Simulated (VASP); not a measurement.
A run of VASP 6.6.1:

File INCAR:

```
SYSTEM = NaH
PREC     = Accurate       ! precision mode
ENCUT    = 500            ! plane-wave cutoff, eV
EDIFF    = 1E-6           ! SCF threshold, eV
ISMEAR   = 0              ! smearing method
SIGMA    = 0.02           ! smearing width, eV
LREAL    = .False.        ! projectors in reciprocal space
LASPH    = .True.         ! aspherical terms in the spheres
NELM     = 120            ! most SCF steps
ALGO     = Normal         ! electronic algorithm
ISIF     = 2              ! what is computed and relaxed
LWAVE    = .False.        ! write WAVECAR
LCHARG   = .False.        ! write CHGCAR
GGA      = PE             ! functional
NBANDS   = 11             ! bands
GGA_COMPAT= .False.
```

Contents of KPOINTS:

```
regular mesh
0
Gamma
  8 8 8
  0 0 0
```

POSCAR

```
NaH
1.0
    3.3014752800      0.0000000000      0.0000000000
    0.0000000000      3.3014752800      0.0000000000
    0.0000000000      0.0000000000      3.3014752800
Na H
1 1
Direct
    0.0000000000      0.0000000000      0.0000000000
    0.5000000000      0.5000000000      0.5000000000
```

Potentials or basis: VASP PAW PBE potentials, release 64 (Na_pv, H).

Command:

```console
$ cat potpaw_PBE.64/Na_pv/POTCAR potpaw_PBE.64/H/POTCAR > POTCAR
$ mpirun -np 1 vasp_std > vasp.out
```

Hardware: 1 thread of Intel(R) Xeon(R) Platinum 8259CL CPU @ 2.50GHz (Skylake/Cascade Lake) (shared host).

Task: Estimate the wall time of this run.

Result: It took 6.8 s on 1 thread of Intel(R) Xeon(R) Platinum 8259CL CPU @ 2.50GHz (Skylake/Cascade Lake) (shared host), peak memory 0.13 GiB. Counts: scf iterations 12, k points 35.
